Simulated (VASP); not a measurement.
Input of a VASP 6.6.1 run:

The input INCAR:

```
  PREC = Accurate
  ENCUT = 600
  EDIFF = 1E-6
  ISMEAR = 0
  SIGMA = 0.15
  LREAL = False
  LASPH = True
  NELM = 120
  ALGO = Normal
  ISIF = 2
  LWAVE = False
  LCHARG = False
  GGA = PE
  NBANDS = 32
  GGA_COMPAT = False
```

KPOINTS

```
Automatic mesh
0
Gamma
  3 3 3
```

POSCAR

```
Ta2CN4
1.0
   -2.4584986304      2.4584986304      2.8299400303
    2.4584986304     -2.4584986304      2.8299400303
    2.4584986304      2.4584986304     -2.8299400303
Ta C N
2 1 4
Direct
    0.2500000000      0.7500000000      0.5000000000
    0.7500000000      0.2500000000      0.5000000000
    0.5000000000      0.5000000000      0.0000000000
    0.7509207198      0.2887158965      0.0396366163
    0.7112841035      0.7509207198      0.4622048233
    0.2887158965      0.2490792802      0.5377951767
    0.2490792802      0.7112841035      0.9603633837
```

Potentials or basis: VASP PAW PBE potentials, release 64 (Ta_pv, C, N).

The run is started by

```bash
$ cat potpaw_PBE.64/Ta_pv/POTCAR potpaw_PBE.64/C/POTCAR potpaw_PBE.64/N/POTCAR > POTCAR
$ mpirun -np 1 vasp_std > vasp.out
```

Task: Predict the pressure.

Result: 0.1 GPa.

Task: Estimate the band gap on the k mesh.

Result: Zero (bands 23 and 24 overlap by 0.81 eV).

Task: What does it give for the largest force?

Result: 0.015 eV/Å.

Stress tensor (GPa, compression positive):
```
-0.17  0.00  0.00
 0.00 -0.17  0.00
 0.00  0.00  0.61
```

Caveat: the k points lie up to 0.56 Å⁻¹ apart, too coarse for converged energies and pressures of a metal; spin-orbit coupling is left out, which moves the levels of the heavy elements.

The PBE single point behind this (7 atoms in its input) needed 21 s of wall time on one MPI rank of Intel Xeon 8481C. The host was shared with other jobs.
